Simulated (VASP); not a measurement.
# ZnB6 (Pm-3m) in VASP: single point with PBE

Aim: the single point of ZnB6 with PBE.

Program: VASP 6.6.1. These are calculated values, not measurements. Logs are shortened: lines on timing, memory, paths and dates and some standing lists are left out, and cuts for length are marked.

## 1. The cell of the first run

The structure is cubic, space group Pm-3m (No. 221). The conventional cell has a = 4.131 Å, b = 4.131 Å, c = 4.131 Å, α = 90.00°, β = 90.00°, γ = 90.00°. Zn (site symmetry m-3m) has 24 B at 3.03 Å and 6 Zn at 4.13 Å within 4.2 Å. Within 2.2 Å of B (site symmetry 4mm) lie 5 B at 1.64 to 1.76 Å.

The cell was generated, and may not be a known phase.

## 2. Single point, PBE

File INCAR:

```
PREC = Accurate ; ENCUT = 500
EDIFF = 1E-6 ; ISMEAR = 0
SIGMA = 0.1 ; LREAL = False
LASPH = True ; NELM = 120
ALGO = Normal ; ISIF = 2
LWAVE = False ; LCHARG = False
GGA = PE ; NBANDS = 24
GGA_COMPAT = False
```

File KPOINTS:

```
regular mesh
0
Gamma
  4 4 4
```

File POSCAR:

```
ZnB6
1.0
    4.1309648281      0.0000000000      0.0000000000
    0.0000000000      4.1309648281      0.0000000000
    0.0000000000      0.0000000000      4.1309648281
Zn B
1 6
Direct
    0.0000000000      0.0000000000      0.0000000000
    0.1988785797      0.5000000000      0.5000000000
    0.5000000000      0.1988785797      0.5000000000
    0.8011214203      0.5000000000      0.5000000000
    0.5000000000      0.8011214203      0.5000000000
    0.5000000000      0.5000000000      0.1988785797
    0.5000000000      0.5000000000      0.8011214203
```

Potentials or basis: VASP PAW PBE potentials, release 64 (Zn, B).

Command:

```sh
cat potpaw_PBE.64/Zn/POTCAR potpaw_PBE.64/B/POTCAR > POTCAR
mpirun -np 1 vasp_std > vasp.out
```

OUTCAR:

```text
PREC = Accurate
   ENCUT = 500
   EDIFF = 1E-6
   ISMEAR = 0
   LREAL = False
   LASPH = True
   NELM = 120
   ISIF = 2
   GGA = PE

 ion  position               nearest neighbor table
   1  0.000  0.000  0.000-
   2  0.199  0.500  0.500-   4 1.64   3 1.76   5 1.76   6 1.76   7 1.76
   3  0.500  0.199  0.500-   5 1.64   4 1.76   2 1.76   6 1.76   7 1.76
   4  0.801  0.500  0.500-   2 1.64   3 1.76   5 1.76   6 1.76   7 1.76
   5  0.500  0.801  0.500-   3 1.64   2 1.76   4 1.76   6 1.76   7 1.76
   6  0.500  0.500  0.199-   7 1.64   3 1.76   4 1.76   5 1.76   2 1.76
   7  0.500  0.500  0.801-   6 1.64   3 1.76   4 1.76   5 1.76   2 1.76

  LATTYP: Found a simple cubic cell.
 ALAT       =     4.1309648281

  Lattice vectors:

 A1 = (   4.1309648281,   0.0000000000,   0.0000000000)
 A2 = (   0.0000000000,   4.1309648281,   0.0000000000)
 A3 = (   0.0000000000,   0.0000000000,   4.1309648281)

Analysis of symmetry for initial positions (statically):
=====================================================================
 Subroutine PRICEL returns:
 Original cell was already a primitive cell.

 Routine SETGRP: Setting up the symmetry group for a
 simple cubic supercell.

 Subroutine GETGRP returns: Found 48 space group operations
 (whereof 48 operations were pure point group operations)
 out of a pool of 48 trial point group operations.

The static configuration has the point symmetry O_h .

Analysis of symmetry for dynamics (positions and initial velocities):
=====================================================================
 Subroutine PRICEL returns:
 Original cell was already a primitive cell.

 Routine SETGRP: Setting up the symmetry group for a
 simple cubic supercell.

 Subroutine GETGRP returns: Found 48 space group operations
 (whereof 48 operations were pure point group operations)
 out of a pool of 48 trial point group operations.

The dynamic configuration has the point symmetry O_h .

 Subroutine INISYM returns: Found 48 space group operations
 (whereof 48 operations are pure point group operations),
 and found     1 'primitive' translations

----------------------------------------------------------------------------------------

                                     Primitive cell

  volume of cell :      70.4944

  direct lattice vectors                    reciprocal lattice vectors
     4.130964828  0.000000000  0.000000000     0.242074199  0.000000000  0.000000000
     0.000000000  4.130964828  0.000000000     0.000000000  0.242074199  0.000000000
     0.000000000  0.000000000  4.130964828     0.000000000  0.000000000  0.242074199

  length of vectors
     4.130964828  4.130964828  4.130964828     0.242074199  0.242074199  0.242074199

  position of ions in fractional coordinates (direct lattice)
     0.000000000  0.000000000  0.000000000
     0.198878580  0.500000000  0.500000000
     0.500000000  0.198878580  0.500000000
     0.801121420  0.500000000  0.500000000
     0.500000000  0.801121420  0.500000000
     0.500000000  0.500000000  0.198878580
     0.500000000  0.500000000  0.801121420

  ion indices of the primitive-cell ions
   primitive index   ion index
                 1           1
                 2           2
                 3           3
                 4           4
                 5           5
                 6           6
                 7           7

----------------------------------------------------------------------------------------

 KPOINTS: regular mesh

Automatic generation of k-mesh.
 Grid dimensions read from file:
 generate k-points for:    4    4    4

 Generating k-lattice:

  Cartesian coordinates                     Fractional coordinates (reciprocal lattice)
     0.060518550  0.000000000  0.000000000     0.250000000  0.000000000  0.000000000
     0.000000000  0.060518550  0.000000000     0.000000000  0.250000000  0.000000000
     0.000000000  0.000000000  0.060518550     0.000000000  0.000000000  0.250000000

  Length of vectors
     0.060518550  0.060518550  0.060518550

  Shift w.r.t. Gamma in fractional coordinates (k-lattice)
     0.000000000  0.000000000  0.000000000

 Subroutine IBZKPT returns following result:
 ===========================================

 Found     10 irreducible k-points:

 Following reciprocal coordinates:
            Coordinates               Weight
  0.000000  0.000000  0.000000      1.000000
  0.250000  0.000000  0.000000      6.000000
  0.500000  0.000000  0.000000      3.000000
  0.250000  0.250000  0.000000     12.000000
  0.500000  0.250000  0.000000     12.000000
  0.500000  0.500000  0.000000      3.000000
  0.250000  0.250000  0.250000      8.000000
  0.500000  0.250000  0.250000     12.000000
  0.500000  0.500000  0.250000      6.000000
  0.500000  0.500000  0.500000      1.000000
   k-points           NKPTS =     10   k-points in BZ     NKDIM =     10   number of bands    NBANDS=     24
   number of dos      NEDOS =    301   number of ions     NIONS =      7
   total plane-waves  NPLWV =  27000
   dimension x,y,z NGX =    30 NGY =   30 NGZ =   30
   dimension x,y,z NGXF=    60 NGYF=   60 NGZF=   60
   ions per type =               1   6
   NGX,Y,Z   is equivalent  to a cutoff of  12.07, 12.07, 12.07 a.u.
   NGXF,Y,Z  is equivalent  to a cutoff of  24.15, 24.15, 24.15 a.u.
 SYSTEM =  unknown system
   PREC   = accura    normal or accurate (medium, high low for compatibility)
   ISTART =      0    job   : 0-new  1-cont  2-samecut
   ICHARG =      2    charge: 1-file 2-atom 10-const
   ISPIN  =      1    spin polarized calculation?
   LNONCOLLINEAR =      F non collinear calculations
   LSORBIT =      F    spin-orbit coupling
   LASPH  =      T    aspherical Exc in radial PAW
   ENCUT  =  500.0 eV  36.75 Ry    6.06 a.u.   7.53  7.53  7.53*2*pi/ulx,y,z
   NELM   =    120;   NELMIN=  2; NELMDL= -5     # of ELM steps
   EDIFF  = 0.1E-05   stopping-criterion for ELM
   LREAL  =      F    real-space projection
   EDIFFG = 0.1E-04   stopping-criterion for IOM
   NSW    =      0    number of steps for IOM
   IBRION =     -1    ionic relax: 0-MD 1-quasi-New 2-CG
   NFREE  =      0    steps in history (QN), initial steepest desc. (CG)
   ISIF   =      2    stress and relaxation
   ISYM   =      2    0-nonsym 1-usesym 2-fastsym
   POTIM  = 0.5000    time-step for ionic-motion
   TEBEG  =    0.0;   TEEND  =   0.0 temperature during run
   PSTRESS=    0.0 pullay stress
   NELECT =      30.0000    total number of electrons
   NUPDOWN=      -1.0000    fix difference up-down
   EMIN   =  10.00;   EMAX   =-10.00  energy-range for DOS
   EFERMI =   0.00;   METHOD = LEGACY
   ISMEAR =     0;   SIGMA  =   0.10  broadening in eV -4-tet -1-fermi 0-gaus
   EFERMI_NEDOS =   21; number of points for ismear=-14 and -15
   IALGO  =     38    algorithm
   IMIX   =      4    mixing-type and parameters
     AMIX     =   0.40;   BMIX     =  1.00
     AMIX_MAG =   1.60;   BMIX_MAG =  1.00
  volume/ion in A,a.u.               =      10.07        67.96
  Fermi-wavevector in a.u.,A,eV,Ry     =   1.231394  2.326998 20.630943  1.516332
  Thomas-Fermi vector in A             =   2.366205
   LORBIT       =      0    0 simple, 1 ext, 2 COOP (PROOUT), +10 PAW based schemes
   GGA     = PE    functional components
   LHFCALC =     F    Hartree Fock is set to
   AEXX    =    0.0000 exact exchange contribution
   IVDW    =     0    specifies the selected vdW correction
   LEPSILON=     F    determine dielectric tensor
   LRPA    =     F    only Hartree local field effects (RPA)
 non-spin polarized calculation
 Gauss-broadening in eV      SIGMA  =   0.10
  energy-cutoff  :      500.00
  volume of cell :       70.49
 maximum number of plane-waves:      1803
   NGX = 15   NGY = 15   NGZ = 15

 number of electron      29.9999955 magnetization

 Free energy of the ion-electron system (eV)
  ---------------------------------------------------
  ext. energy  EPLUGINS =         0.00000000
  ---------------------------------------------------
  free energy    TOTEN  =       -38.86954324 eV

  energy without entropy =      -38.86442448  energy(sigma->0) =      -38.86698386

 E-fermi :   3.0746     XC(G=0): -10.6059

 val. band max:        2.9008843282   @ k =   0.5000   0.5000   0.2500
 cond. band min:       3.1036810803   @ k =   0.2500   0.0000   0.0000
 fundamental gap:      0.2027967521
 Fermi energy:         3.0745829238

 k-point     1 :       0.0000    0.0000    0.0000
  band No.  band energies     occupation
      1     -10.9854      2.00000
      2      -3.9188      2.00000
      3      -3.9188      2.00000
      4      -3.8434      2.00000
      5      -3.7814      2.00000
      6      -3.7814      2.00000
[... 16 lines left out ...]
     23      11.9256      0.00000
     24      11.9256      0.00000

 k-point     2 :       0.2500    0.0000    0.0000
  band No.  band energies     occupation
      1     -10.8057      2.00000
      2      -5.3421      2.00000
      3      -3.8954      2.00000
      4      -3.8954      2.00000
      5      -3.8799      2.00000
      6      -3.8171      2.00000
[... 16 lines left out ...]
     23      12.3565      0.00000
     24      13.7178      0.00000

 k-point     3 :       0.5000    0.0000    0.0000
  band No.  band energies     occupation
      1     -10.5922      2.00000
      2      -6.2239      2.00000
      3      -3.9621      2.00000
      4      -3.9621      2.00000
      5      -3.8404      2.00000
      6      -3.7702      2.00000
[... 16 lines left out ...]
     23      11.3019      0.00000
     24      13.7005      0.00000
[... 136 lines left out ...]
 k-point     9 :       0.5000    0.5000    0.2500
  band No.  band energies     occupation
      1     -10.1668      2.00000
      2      -5.2520      2.00000
      3      -5.2520      2.00000
      4      -4.4479      2.00000
      5      -3.7981      2.00000
      6      -3.7381      2.00000
[... 16 lines left out ...]
     23      11.5143      0.00000
     24      12.5275      0.00000

 k-point    10 :       0.5000    0.5000    0.5000
  band No.  band energies     occupation
      1     -10.0249      2.00000
      2      -5.0934      2.00000
      3      -5.0934      2.00000
      4      -5.0934      2.00000
      5      -3.7365      2.00000
      6      -3.7365      2.00000
[... 16 lines left out ...]
     23      11.5698      0.00000
     24      12.3746      0.00000

------------------------ aborting loop because EDIFF is reached ----------------------------------------

  FORCE on cell =-STRESS in cart. coord.  units (eV):
  Direction    XX          YY          ZZ          XY          YZ          ZX
  --------------------------------------------------------------------------------------
  -------------------------------------------------------------------------------------
  Total        0.0372972      0.0372972      0.0372972      0.0000000     -0.0000000      0.0000000
  in kB        0.8476811      0.8476811      0.8476811      0.0000000     -0.0000000      0.0000000
  external PRESSURE =       0.8476811 kB  Pullay stress =       0.0000000 kB

 VOLUME and BASIS-vectors are now :
 -----------------------------------------------------------------------------
  energy-cutoff  :      500.00
  volume of cell :       70.49
      direct lattice vectors                 reciprocal lattice vectors
     4.130964828  0.000000000  0.000000000     0.242074199  0.000000000  0.000000000
     0.000000000  4.130964828  0.000000000     0.000000000  0.242074199  0.000000000
     0.000000000  0.000000000  4.130964828     0.000000000  0.000000000  0.242074199

 POSITION                                       TOTAL-FORCE (eV/Angst)
 -----------------------------------------------------------------------------------
      0.00000      0.00000      0.00000         0.000000      0.000000      0.000000
      0.82156      2.06548      2.06548        -0.016171     -0.000000     -0.000000
      2.06548      0.82156      2.06548         0.000000     -0.016171     -0.000000
      3.30940      2.06548      2.06548         0.016171      0.000000      0.000000
      2.06548      3.30940      2.06548        -0.000000      0.016171      0.000000
      2.06548      2.06548      0.82156         0.000000      0.000000     -0.016171
      2.06548      2.06548      3.30940        -0.000000     -0.000000      0.016171
 -----------------------------------------------------------------------------------
    total drift:                               -0.000000     -0.000000      0.000000

  FREE ENERGIE OF THE ION-ELECTRON SYSTEM (eV)
  ---------------------------------------------------
  free  energy   TOTEN  =       -38.8695432413 eV

  energy  without entropy=      -38.8644244757  energy(sigma->0) =      -38.86698386
```

Run time: 16 s. Hardware: 1 thread of Intel Xeon 8481C, shared host; peak memory 0.17 GiB.

What came out:

```
Free energy            : -38.8695 eV
Pressure               : 0.1 GPa
Largest force          : 0.016 eV/Å
Band gap on the k mesh : zero (bands 15 and 16 overlap by 1.29 eV)
```

Forces in eV/Å, atoms in the order of the input:
```
Zn   0.000  0.000  0.000
B   -0.016  0.000  0.000
B    0.000 -0.016  0.000
B    0.016  0.000  0.000
B    0.000  0.016  0.000
B    0.000  0.000 -0.016
B    0.000  0.000  0.016
```

Caveat: the k points lie up to 0.38 Å⁻¹ apart, too coarse for converged energies and pressures of a metal.

The gap in the log of VASP goes by the Fermi energy; the results here count the filled bands.